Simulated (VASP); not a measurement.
Wanted: the native input for a VASP 6.6.1 run.

* Task: single point
* Functional: PBE
* Potentials or basis: VASP PAW PBE potentials, release 64 (Mg, O)
* Cutoff: 520 eV
* k mesh: 2 × 2 × 2
* Occupations: fermi-dirac, width 0.05 eV
* Spin: no spin polarisation
* Dipole correction: no
* Further INCAR settings: LREAL = Auto; ALGO = Normal; EDIFF = 1e-07; NBANDS = 46

The structure of MgO lies in POSCAR:

```
MgO
1.0
    0.0000000000      4.4041000000      4.4041000000
    4.4041000000      0.0000000000      4.4041000000
    4.4041000000      4.4041000000      0.0000000000
Mg O
8 8
Direct
   -0.0296428328     -0.0221725211      0.0570264072
    0.0099112191      0.0263731523      0.4884652937
    0.0021797870      0.5252605527     -0.0322199768
    0.0477963716      0.4840489544      0.4748302718
    0.4590381690      0.0407007107     -0.0038259803
    0.4832315343     -0.0077200790      0.5227401739
    0.4974342090      0.4816761654      0.0027133807
    0.5240230694      0.5190731364      0.4714357076
    0.2450898027      0.2647760042      0.2373470176
    0.2352353489      0.2458163984      0.7631979292
    0.2535478304      0.7673417951      0.2411275857
    0.2715197203      0.7361549465      0.7591562408
    0.7341568084      0.2545355464      0.2394359801
    0.7421266547      0.2070343544      0.7793873890
    0.7689198701      0.7117231670      0.2727458505
    0.7585545287      0.7408437592      0.7362117118
```

One way to write it, as run:

INCAR

```
SYSTEM = MgO
PREC = Accurate
ENCUT = 520
EDIFF = 1E-7
ISMEAR = -1
SIGMA = 0.05
LREAL = Auto
LASPH = .True.
NELM = 100
ALGO = Normal
ISIF = 2
LWAVE = .False.
LCHARG = .False.
GGA = PE
NBANDS = 46
```

KPOINTS

```
Automatic mesh
0
Gamma
  2 2 2
  0 0 0
```

Potentials or basis: VASP PAW PBE potentials, release 64 (Mg, O).

Command:

```bash
$ cat potpaw_PBE.64/Mg/POTCAR potpaw_PBE.64/O/POTCAR > POTCAR
$ mpirun -np 1 vasp_std > vasp.out
```

Results of the run:

```json
{
  "Pressure": "-9.1 GPa",
  "Largest force": "2.210 eV/Å",
  "Band gap on the k mesh": "2.93 eV"
}
```

Caveat: the k points lie up to 0.62 Å⁻¹ apart; forces of over 1 eV/Å act on the atoms, so gaps and moduli don't describe the material at rest.

It took 79 s on 1 thread of AMD EPYC 9R45 96-Core Processor (Zen 5), with other jobs on the host, peak memory 0.3 GiB.
